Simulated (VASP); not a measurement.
# GdO (Pm-3m) in VASP: single point with r2SCAN

Aim: the single point of GdO with r2SCAN.

Program: VASP 6.6.1. These are calculated values, not measurements. Logs are shortened: lines on timing, memory, paths and dates and some standing lists are left out, and cuts for length are marked.

**1. The cell of the first run**

Symmetry: Pm-3m, No. 221, cubic system. The conventional cell has a = 2.994 Å, b = 2.994 Å, c = 2.994 Å, α = 90.00°, β = 90.00°, γ = 90.00°. Within 3.4 Å of Gd (site symmetry m-3m) lie 8 O at 2.59 Å and 6 Gd at 2.99 Å. Within 3.4 Å of O (site symmetry m-3m) lie 8 Gd at 2.59 Å and 6 O at 2.99 Å.

**2. Single point, r2SCAN**

POSCAR reads:

```
GdO
1.0
    2.9944849749      0.0000000000      0.0000000000
    0.0000000000      2.9944849749      0.0000000000
    0.0000000000      0.0000000000      2.9944849749
Gd O
1 1
Direct
    0.0000000000      0.0000000000      0.0000000000
    0.5000000000      0.5000000000      0.5000000000
```

INCAR.step1 reads:

```
  PREC = Accurate
  ENCUT = 880
  ISMEAR = 0
  SIGMA = 0.05
  LREAL = F
  LASPH = T
  NELM = 300
  NBANDS = 19
  GGA = PE
  ALGO = All
  EDIFF = 1E-5
  LWAVE = T
  LCHARG = F
  GGA_COMPAT = F
  LMAXMIX = 6
  ISEARCH = 1
  KPAR = 4
```

INCAR.step2 reads:

```
  PREC = Accurate
  ENCUT = 880
  EDIFF = 1E-6
  ISMEAR = 0
  SIGMA = 0.05
  LREAL = F
  LASPH = T
  NELM = 300
  ALGO = All
  ISIF = 2
  LWAVE = F
  LCHARG = T
  METAGGA = R2SCAN
  LMIXTAU = T
  LVHAR = T
  NBANDS = 19
  ISTART = 1
  GGA_COMPAT = F
  LMAXMIX = 6
  ISEARCH = 1
  KPAR = 4
```

KPOINTS reads:

```
regular mesh
0
Gamma
  12 12 12
```

Potentials or basis: VASP PAW PBE potentials, release 64 (Gd, O).

The run is started by

```console
cat potpaw_PBE.64/Gd/POTCAR potpaw_PBE.64/O/POTCAR > POTCAR
cp INCAR.step1 INCAR
mpirun -np 4 vasp_std > vasp.out
cp INCAR.step2 INCAR
mpirun -np 4 vasp_std > vasp.out
```

OUTCAR:

```text
PREC = Accurate
   ENCUT = 880
   EDIFF = 1E-6
   ISMEAR = 0
   LREAL = F
   LASPH = T
   NELM = 300
   ISIF = 2
   METAGGA = R2SCAN
   ISTART = 1

 ion  position               nearest neighbor table
   1  0.000  0.000  0.000-   2 2.59   2 2.59   2 2.59   2 2.59   2 2.59   2 2.59   2 2.59   2 2.59

   2  0.500  0.500  0.500-   1 2.59   1 2.59   1 2.59   1 2.59   1 2.59   1 2.59   1 2.59   1 2.59

  LATTYP: Found a simple cubic cell.
 ALAT       =     2.9944849749

  Lattice vectors:

 A1 = (   2.9944849749,   0.0000000000,   0.0000000000)
 A2 = (   0.0000000000,   2.9944849749,   0.0000000000)
 A3 = (   0.0000000000,   0.0000000000,   2.9944849749)

Analysis of symmetry for initial positions (statically):
=====================================================================
 Subroutine PRICEL returns:
 Original cell was already a primitive cell.

 Routine SETGRP: Setting up the symmetry group for a
 simple cubic supercell.

 Subroutine GETGRP returns: Found 48 space group operations
 (whereof 48 operations were pure point group operations)
 out of a pool of 48 trial point group operations.

The static configuration has the point symmetry O_h .

Analysis of symmetry for dynamics (positions and initial velocities):
=====================================================================
 Subroutine PRICEL returns:
 Original cell was already a primitive cell.

 Routine SETGRP: Setting up the symmetry group for a
 simple cubic supercell.

 Subroutine GETGRP returns: Found 48 space group operations
 (whereof 48 operations were pure point group operations)
 out of a pool of 48 trial point group operations.

The dynamic configuration has the point symmetry O_h .

 Subroutine INISYM returns: Found 48 space group operations
 (whereof 48 operations are pure point group operations),
 and found     1 'primitive' translations

----------------------------------------------------------------------------------------

                                     Primitive cell

  volume of cell :      26.8514

  direct lattice vectors                    reciprocal lattice vectors
     2.994484975  0.000000000  0.000000000     0.333947242  0.000000000  0.000000000
     0.000000000  2.994484975  0.000000000     0.000000000  0.333947242  0.000000000
     0.000000000  0.000000000  2.994484975     0.000000000  0.000000000  0.333947242

  length of vectors
     2.994484975  2.994484975  2.994484975     0.333947242  0.333947242  0.333947242

[... 79 lines left out ...]
   NELM   =    300;   NELMIN=  2; NELMDL=  0     # of ELM steps
   EDIFF  = 0.1E-05   stopping-criterion for ELM
   LREAL  =      F    real-space projection
   EDIFFG = 0.1E-04   stopping-criterion for IOM
   NSW    =      0    number of steps for IOM
   IBRION =     -1    ionic relax: 0-MD 1-quasi-New 2-CG
   NFREE  =      0    steps in history (QN), initial steepest desc. (CG)
   ISIF   =      2    stress and relaxation
   ISYM   =      2    0-nonsym 1-usesym 2-fastsym
   POTIM  = 0.5000    time-step for ionic-motion
   TEBEG  =    0.0;   TEEND  =   0.0 temperature during run
   PSTRESS=    0.0 pullay stress
   NELECT =      24.0000    total number of electrons
   NUPDOWN=      -1.0000    fix difference up-down
   EMIN   =  10.00;   EMAX   =-10.00  energy-range for DOS
   EFERMI =   0.00;   METHOD = LEGACY
   ISMEAR =     0;   SIGMA  =   0.05  broadening in eV -4-tet -1-fermi 0-gaus
   EFERMI_NEDOS =   21; number of points for ismear=-14 and -15
   IALGO  =     58    algorithm
   IMIX   =      4    mixing-type and parameters
     AMIX     =   0.40;   BMIX     =  1.00
     AMIX_MAG =   1.60;   BMIX_MAG =  1.00
  volume/ion in A,a.u.               =      13.43        90.60
  Fermi-wavevector in a.u.,A,eV,Ry     =   1.576969  2.980039 33.835385  2.486831
  Thomas-Fermi vector in A             =   2.677722
   LORBIT       =      0    0 simple, 1 ext, 2 COOP (PROOUT), +10 PAW based schemes
   METAGGA = R2SCAN    functional components
   LHFCALC =     F    Hartree Fock is set to
   AEXX    =    0.0000 exact exchange contribution
   IVDW    =     0    specifies the selected vdW correction
   LEPSILON=     F    determine dielectric tensor
   LRPA    =     F    only Hartree local field effects (RPA)
 non-spin polarized calculation
 Gauss-broadening in eV      SIGMA  =   0.05
  energy-cutoff  :      880.00
  volume of cell :       26.85
 maximum number of plane-waves:      1622
 NGX is ok and might be reduce to    30

 number of electron      23.9999992 magnetization

 Free energy of the ion-electron system (eV)
  ---------------------------------------------------
  ext. energy  EPLUGINS =         0.00000000
  ---------------------------------------------------
  free energy    TOTEN  =       -43.89594962 eV

  energy without entropy =      -43.89420311  energy(sigma->0) =      -43.89507636

 E-fermi :   6.2410     XC(G=0): -13.0497

 val. band max:        6.2194080771   @ k =   0.1667   0.0000   0.0000
 cond. band min:       6.2451289701   @ k =   0.0833   0.0833   0.0000
 fundamental gap:      0.0257208930
 Fermi energy:         6.2410484924

 k-point     1 :       0.0000    0.0000    0.0000
  band No.  band energies     occupation
      1     -37.9676      2.00000
      2     -14.6143      2.00000
      3     -14.6135      2.00000
      4     -14.6135      2.00000
      5     -14.5169      2.00000
      6       2.2570      2.00000
[... 505 lines left out ...]
      6       0.5600      2.00000
[... 11 lines left out ...]
     18      11.3848      0.00000
     19      11.9921      0.00000

 [... further k-points ...]

------------------------ aborting loop because EDIFF is reached ----------------------------------------

  FORCE on cell =-STRESS in cart. coord.  units (eV):
  Direction    XX          YY          ZZ          XY          YZ          ZX
  --------------------------------------------------------------------------------------
  -------------------------------------------------------------------------------------
  Total        0.3416867      0.3416867      0.3416867      0.0000000     -0.0000000      0.0000000
  in kB       20.3878882     20.3878882     20.3878882      0.0000000     -0.0000000      0.0000000
  external PRESSURE =      20.3878882 kB  Pullay stress =       0.0000000 kB

 VOLUME and BASIS-vectors are now :
 -----------------------------------------------------------------------------
  energy-cutoff  :      880.00
  volume of cell :       26.85
      direct lattice vectors                 reciprocal lattice vectors
     2.994484975  0.000000000  0.000000000     0.333947242  0.000000000  0.000000000
     0.000000000  2.994484975  0.000000000     0.000000000  0.333947242  0.000000000
     0.000000000  0.000000000  2.994484975     0.000000000  0.000000000  0.333947242

 POSITION                                       TOTAL-FORCE (eV/Angst)
 -----------------------------------------------------------------------------------
      0.00000      0.00000      0.00000         0.000000      0.000000      0.000000
      1.49724      1.49724      1.49724         0.000000      0.000000      0.000000
 -----------------------------------------------------------------------------------
    total drift:                                0.000000      0.000000      0.000000

  FREE ENERGIE OF THE ION-ELECTRON SYSTEM (eV)
  ---------------------------------------------------
  free  energy   TOTEN  =       -43.8959496188 eV

  energy  without entropy=      -43.8942037798  energy(sigma->0) =      -43.89507670
```

OSZICAR.step1:

```text
N       E                     dE             d eps       ncg     rms           ort
DAV:   1     0.173316452161E+03    0.17332E+03   -0.14726E+04  1596   0.113E+04
DAV:   2     0.144552093990E+02   -0.15886E+03   -0.14705E+03  1596   0.521E+02
DAV:   3    -0.126449614812E+02   -0.27100E+02   -0.25848E+02  1596   0.186E+02
DAV:   4    -0.153982904422E+02   -0.27533E+01   -0.26371E+01  1596   0.505E+01
DAV:   5    -0.155634190826E+02   -0.16513E+00   -0.16355E+00  1596   0.127E+01
SDA:   6    -0.651418758282E+01    0.90492E+01   -0.16355E+00  1596   0.172E+03   0.000E+00
CGA:   7    -0.110393958325E+02   -0.45252E+01   -0.45266E+01  1596   0.143E+02  -0.379E+00
CGA:   8    -0.131335200953E+02   -0.20941E+01   -0.20753E+01  1596   0.879E+01  -0.794E-01
CGA:   9    -0.136776666582E+02   -0.54415E+00   -0.53146E+00  1596   0.301E+01   0.139E+00
CGA:  10    -0.138953810804E+02   -0.21771E+00   -0.22085E+00  1596   0.547E+00  -0.225E-01
CGA:  11    -0.139263402794E+02   -0.30959E-01   -0.31194E-01  1596   0.235E+00  -0.141E-02
CGA:  12    -0.139661833322E+02   -0.39843E-01   -0.39801E-01  1596   0.288E+00   0.147E-02
[... 22 lines left out ...]
CGA:  35    -0.140327452161E+02   -0.14148E-04   -0.13955E-04  1596   0.290E-04   0.220E-05
CGA:  36    -0.140327523543E+02   -0.71381E-05   -0.71559E-05  1596   0.219E-04   0.318E-06
   1 F= -.14032752E+02 E0= -.14014316E+02  d E =-.368730E-01
```

Run time: 8.8 min. Hardware: 4 MPI ranks of Intel Xeon Platinum 8488C (Sapphire Rapids), shared host; peak memory 0.34 GiB.

Results:

```yaml
Free_energy: -43.8959 eV
Pressure: 2.0 GPa
Band_gap_on_the_k_mesh: zero (bands 12 and 13 overlap by 0.14 eV)
```

Caveat: the PAW data sets were made with another functional, which shifts forces and pressure a little; spin-orbit coupling is left out, which moves the levels of the heavy elements; the run has no spin polarisation; semilocal functionals describe open f shells poorly, which spoils levels, moments and volumes.

The gap in the log of VASP goes by the Fermi energy; the results here count the filled bands.